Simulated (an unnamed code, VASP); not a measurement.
## AgB: VASP beside the unnamed code

INCAR

```
SYSTEM = AgB
  ALGO = Normal
  EDIFF = 1E-7
  EDIFFG = -0.01
  ENCUT = 600
  GGA = PE
  IBRION = 2
  ISIF = 3
  ISMEAR = 0
  LASPH = .True.
  LCHARG = .False.
  LREAL = .False.
  LWAVE = .False.
  NELM = 100
  NSW = 100
  PREC = Accurate
  SIGMA = 0.1
```

Contents of KPOINTS:

```
k-points
0
Gamma
  24 24 14
  0 0 0
```

Contents of POSCAR:

```
AgB
1.0
    2.8327228704      0.0000000000      0.0000000000
   -1.4163614352      2.4532099676      0.0000000000
    0.0000000000      0.0000000000      4.2782018990
Ag B
1 1
Direct
    0.0000000000      0.0000000000      0.0000000000
    0.0000000000      0.0000000000      0.5000000000
```

Input for the unnamed code:

```yaml
crystal:
  lattice:
    - [2.8327228704, 0.0, 0.0]
    - [-1.4163614352, 2.4532099676, 0.0]
    - [0.0, 0.0, 4.278201899]
  atoms:
    - { symbol: Ag, position: [0.0, 0.0, 0.0] }
    - { symbol: B, position: [0.0, 0.0, 0.5] }
basis:
  ecutwfc: 420
kpoints:
  mp_grid: { grid: [24, 24, 14] }
hamiltonian:
  xc: pbe
scf:
  occupations: { method: gaussian, width: 0.1 }
output:
  forces: true
  stress: true
  eigenvalues: true
relax:
  adjacent_minimum: "off"
  f_tol: 0.01
  max_steps: 80
  cell: { stress_tol: 0.05 }
```

Alike in both runs: task relaxation of cell and atoms; functional PBE; k mesh 24 × 24 × 14; occupations gaussian, width 0.1 eV; no spin polarisation.

```csv
,VASP,unnamed code
version,VASP 6.6.1,unnamed code
potentials or method,"VASP PAW PBE potentials, release 64 (Ag, B)","scalar-relativistic, plane waves, PAW"
plane-wave cutoff (eV),600,420
valence electrons in the cell,14,22
```

```csv
,VASP,unnamed code,unnamed code less VASP
"gap on the k mesh at the Fermi level, each at its own relaxed structure (eV)",none,none,-
relaxed volume (Å³/atom),14.64,14.68,+0.041
relaxed length of the cell vector where the two differ most in proportion (Å),2.799,2.804,+0.0046
```

A gap of «none» marks a metal or a gap that the smearing closes. VASP's potentials hold 14 valence electrons a cell and the unnamed code's 22, so a difference there can come from the potentials and not from the codes.

How long it took:

- unnamed code: 64 s of wall time on 1 thread of an Arm Neoverse V1, started by `dft run input.yaml --threads 1 --pin off --max-ram 2048MiB --backend cpu --events-out ev --progress --plain --runs-dir out`.

Each time is that of a single run on a host shared with other jobs, which can slow it. The unnamed code's time covers its whole relaxation, of 5 steps. The unnamed code was a development build.
